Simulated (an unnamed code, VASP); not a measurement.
# Two plane-wave programs on TiN

```xyz
2
Lattice="0.0000 2.0864 2.0864 2.0864 0.0000 2.0864 2.0864 2.0864 0.0000" Properties=species:S:1:pos:R:3 pbc="T T T"
Ti    0.0000    0.0000    0.0000
N     2.0864    2.0864    2.0864
```

Alike in both runs: functional LDA; k mesh 8 × 8 × 8; occupations gaussian, width 0.1 eV; no spin polarisation.

The unnamed code relaxed the structure, and its values are those at the end. VASP's run is a single point on that final structure, the one shown.

|  | VASP | unnamed code |
| --- | --- | --- |
| version | VASP 6.6.1 | unnamed code |
| potentials or method | VASP PAW LDA potentials, release 64 (Ti_sv, N), cutoff 600 eV | scalar-relativistic, plane waves, PAW |
| valence electrons in the cell | 17 | 17 |

```csv
,VASP,unnamed code,unnamed code less VASP
gap on the k mesh at the Fermi level (eV),none,none,-
pressure (GPa),0.9,0.0,-0.96
```

LDA's correlation is that of Perdew and Zunger in VASP and of Perdew and Wang (1992) in the unnamed code. A gap of «none» marks a metal or a gap that the smearing closes.

Time and hardware:

- unnamed code: 0.8 s of wall time on 4 threads of an AMD EPYC 9R45 (Zen 5), started by `dft run input.yaml --threads 4 --pin off --max-ram 11264MiB --backend cpu --events-out ev --progress --plain --runs-dir out`.

Each time is that of a single run on a host shared with other jobs, which can slow it. The unnamed code's time covers its whole relaxation, of 4 steps. The unnamed code was a development build.
